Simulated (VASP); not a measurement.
Crystal: NaHF2.

```
CELL_PARAMETERS angstrom
1.75710 1.01446 4.63216
-1.75710 1.01446 4.63216
0.00000 -2.02892 4.63216
ATOMIC_POSITIONS crystal
Na 0.00000 0.00000 0.00000
H 0.50000 0.50000 0.50000
F 0.58252 0.58252 0.58252
F 0.41748 0.41748 0.41748
```

```yaml
Program: VASP 6.6.1
Task: relaxation of cell and atoms
Functional: r2SCAN
Potentials_or_basis: VASP PAW PBE potentials, release 64 (Na_sv, H, F)
Cutoff: 970 eV
k_mesh: 9 × 9 × 9
Occupations: gaussian, width 0.02 eV
Spin: no spin polarisation
```

At the start: pressure -2.5 GPa; volume 12.39 Å³/atom.

Task: Where does the relaxation end?

Result: Over 10 steps the energy falls by 6.7 meV/atom and the volume is 11.57 Å³/atom (-6.5 %); space group R-3m (No. 166, to 0.1 Å) before and after.

The path:
| step | energy change (eV) | largest force (eV/Å) | pressure (GPa) | volume (Å³) |
| --- | --- | --- | --- | --- |
| 1 | 0.0000 | 0.1007 | -2.55 | 49.54 |
| 2 | -0.0124 | 0.3819 | -0.70 | 48.14 |
| 3 | -0.0124 | 0.3775 | -0.71 | 48.15 |
| 4 | -0.0225 | 0.1838 | -0.37 | 47.18 |
| 5 | -0.0259 | 0.0090 | 0.06 | 46.24 |
| 6 | -0.0259 | 0.0168 | 0.07 | 46.21 |
| 7 | -0.0261 | 0.0370 | -0.02 | 46.24 |
| 8 | -0.0263 | 0.0750 | -0.20 | 46.31 |
| 9 | -0.0265 | 0.0587 | -0.19 | 46.31 |
| 10 | -0.0267 | 0.0098 | -0.12 | 46.30 |

Final structure:
```cif
data_structure
_symmetry_space_group_name_H-M 'P 1'
_symmetry_Int_Tables_number 1
_cell_length_a 4.9732
_cell_length_b 4.9732
_cell_length_c 4.9732
_cell_angle_alpha 40.254
_cell_angle_beta 40.254
_cell_angle_gamma 40.254
_cell_volume 46.30
loop_
_atom_site_label
_atom_site_type_symbol
_atom_site_fract_x
_atom_site_fract_y
_atom_site_fract_z
_atom_site_occupancy
Na1 Na 0.00000 0.00000 0.00000 1
H1 H 0.50000 0.50000 0.50000 1
F1 F 0.58304 0.58304 0.58304 1
F2 F 0.41696 0.41696 0.41696 1
```

Caveat: the PAW data sets were made with another functional, which shifts forces and pressure a little.

Timing: the r2SCAN cell relaxation behind this (4 atoms in its input) took 2.1 h on one MPI rank of Intel Xeon Platinum 8559C (Emerald Rapids). The command was `mpirun -np 1 vasp_std > vasp.out`. The host was shared with other jobs.
